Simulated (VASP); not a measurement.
**Li15O8 (a cell with a defect): single point with PBE**

Li15O8 (a cell with a defect):

```xyz
23
Lattice="-4.6257 -4.6257 0.0000 -4.6257 0.0000 -4.6257 0.0000 -4.6257 -4.6257" Properties=species:S:1:pos:R:3 pbc="T T T"
Li   -5.7821   -5.7821   -3.4725
Li   -5.8921   -3.4849   -5.7673
Li   -8.0793   -5.6722   -5.7673
Li   -3.4849   -5.8921   -5.7673
Li   -5.6722   -8.0793   -5.7673
Li   -5.7821   -5.7821   -8.0989
Li   -8.0950   -8.0950   -8.2657
Li   -1.1564   -1.1564   -1.1503
Li   -3.4693   -3.4693   -2.6375
Li   -3.4974   -1.1995   -3.4927
Li   -5.7390   -3.4412   -3.4927
Li   -1.1995   -3.4974   -3.4927
Li   -3.4412   -5.7390   -3.4927
Li   -3.4693   -3.4693   -5.6638
Li   -5.7821   -5.7821   -5.7837
O    -4.7073   -2.2313   -2.3192
O    -6.9275   -4.6367   -2.3209
O    -6.8874   -2.2617   -4.6043
O    -9.3026   -4.6769   -4.6043
O    -4.6623   -4.6623   -4.6185
O    -6.9020   -6.9020   -4.6185
O    -6.8570   -4.7073   -6.9449
O    -9.2624   -6.9275   -6.9466
```

```yaml
Program: VASP 6.6.1
Task: single point
Functional: PBE
Potentials_or_basis: VASP PAW PBE potentials, release 64 (Li_sv, O)
Cutoff: 650 eV
k_mesh: 4 × 4 × 4
Occupations: gaussian, width 0.05 eV
Spin: no spin polarisation
```

* Largest force: 0.360 eV/Å

Forces in eV/Å, atoms in the order of the input:
```
Li   0.000  0.000  0.022
Li  -0.025  0.006  0.000
Li  -0.006  0.025  0.000
Li   0.006 -0.025  0.000
Li   0.025 -0.006  0.000
Li   0.000  0.000  0.028
Li   0.000  0.000  0.003
Li   0.000  0.000  0.019
Li   0.000  0.000 -0.360
Li  -0.001  0.045  0.020
Li  -0.045  0.001  0.020
Li   0.045 -0.001  0.020
Li   0.001 -0.045  0.020
Li   0.000  0.000 -0.013
Li   0.000  0.000  0.001
O   -0.003  0.003  0.025
O    0.002 -0.002  0.012
O    0.000  0.000  0.038
O    0.000  0.000  0.038
O    0.023  0.023  0.035
O   -0.023 -0.023  0.035
O    0.003 -0.003  0.025
O   -0.002  0.002  0.012
```

Levels at points of the mesh, in eV from the Fermi level:
```csv
k point,band 43,band 44,band 45,band 46,band 47,band 48,band 49,band 50,band 51,band 52
"(0.00, 0.00, 0.00)",-0.68,-0.57,-0.37,-0.30,-0.29,4.53,4.63,4.80,4.88,7.70
"(0.50, 0.00, 0.00)",-1.02,-0.75,-0.52,-0.49,-0.48,5.82,6.01,6.21,6.50,6.55
"(0.00, 0.50, 0.00)",-1.01,-0.58,-0.53,-0.45,-0.43,5.89,6.01,6.16,6.45,6.56
"(0.50, 0.50, 0.00)",-0.83,-0.79,-0.72,-0.69,-0.60,5.53,5.65,6.67,6.89,7.24
"(0.00, 0.50, 0.50)",-0.95,-0.81,-0.77,-0.75,-0.58,5.65,5.76,6.38,6.89,7.11
```

It took 12 min on 1 thread of Oxide Virtual Turin-like Processor, on a shared host, peak memory 0.48 GiB.

Caveat: the cell carries a net charge on a neutralising background, which shifts energy and pressure; the cell is charged against a uniform background, so pressure and absolute levels hang on convention.
